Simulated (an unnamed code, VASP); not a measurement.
Tl in VASP and in the unnamed code

INCAR

```
SYSTEM = Tl
PREC = Accurate ; ENCUT = 520
EDIFF = 1E-7 ; ISMEAR = 1
SIGMA = 0.01 ; LREAL = .FALSE.
LASPH = .TRUE. ; NELM = 100
ALGO = Normal ; ISIF = 2
LWAVE = .FALSE. ; LCHARG = .FALSE.
NBANDS = 20
```

File KPOINTS:

```
Automatic mesh
0
G
  11 11 6
  0 0 0
```

Contents of POSCAR:

```
Tl
1.0
    3.4014029632      0.0000000000      0.0000000000
   -1.7007014816      2.9457013746      0.0000000000
    0.0000000000      0.0000000000      5.4430041633
Tl
2
Direct
    0.3333333333      0.6666666667      0.2500000000
    0.6666666667      0.3333333333      0.7500000000
```

Input for the unnamed code:

```yaml
crystal:
  lattice:
    - [3.4014029632, 0.0, 0.0]
    - [-1.7007014816, 2.9457013746, 0.0]
    - [0.0, 0.0, 5.4430041633]
  atoms:
    - { symbol: Tl, position: [0.3333333333, 0.6666666667, 0.25] }
    - { symbol: Tl, position: [0.6666666667, 0.3333333333, 0.75] }
hamiltonian:
  xc: lda
  pseudopotentials:
    kind: paw
    paw:
      Tl: "pseudopotentials/Tl.paw"
basis:
  ecutwfc: 420
  fft_grid_basis: typed
kpoints:
  mp_grid: { grid: [11, 11, 6], shift: [0, 0, 0] }
magnetization:
  spin_polarized: false
scf:
  occupations: { method: methfessel_paxton, width: 0.01 }
  lower_state_search: "off"
output:
  stress: true
```

Alike in both runs: task single point; functional LDA; k mesh 11 × 11 × 6; occupations methfessel-paxton of order 1, width 0.01 eV; no spin polarisation.

|  | VASP | unnamed code |
| --- | --- | --- |
| version | VASP 6.6.1 | unnamed code |
| potentials or method | VASP PAW LDA potentials, release 64 (Tl_d) | plane waves (420 eV) with PAW, scalar-relativistic |
| plane-wave cutoff (eV) | 520 | 420 |
| valence electrons in the cell | 26 | 26 |

```tsv
	VASP	unnamed code	unnamed code less VASP
pressure (GPa)	0.0	-0.1	-0.09
traceless stress, the component that is largest in VASP (GPa)	0.68	0.67	-0.007
```

The unnamed code warns that its potentials were made for another functional, while VASP's fit it. LDA's correlation is that of Perdew and Zunger in VASP and of Perdew and Wang (1992) in the unnamed code.

Neither program's run includes spin-orbit coupling.

Time and hardware:

- unnamed code: 1.5 s of wall time on 2 threads of an Arm Neoverse V1, started by `dft run input.yaml --threads 2 --pin off --max-ram 5120MiB --backend cpu --events-out ev --progress --plain --runs-dir out`.

Each time is that of a single run on a host shared with other jobs, which can slow it. A run may also have computed things that aren't shown. The unnamed code was a development build.
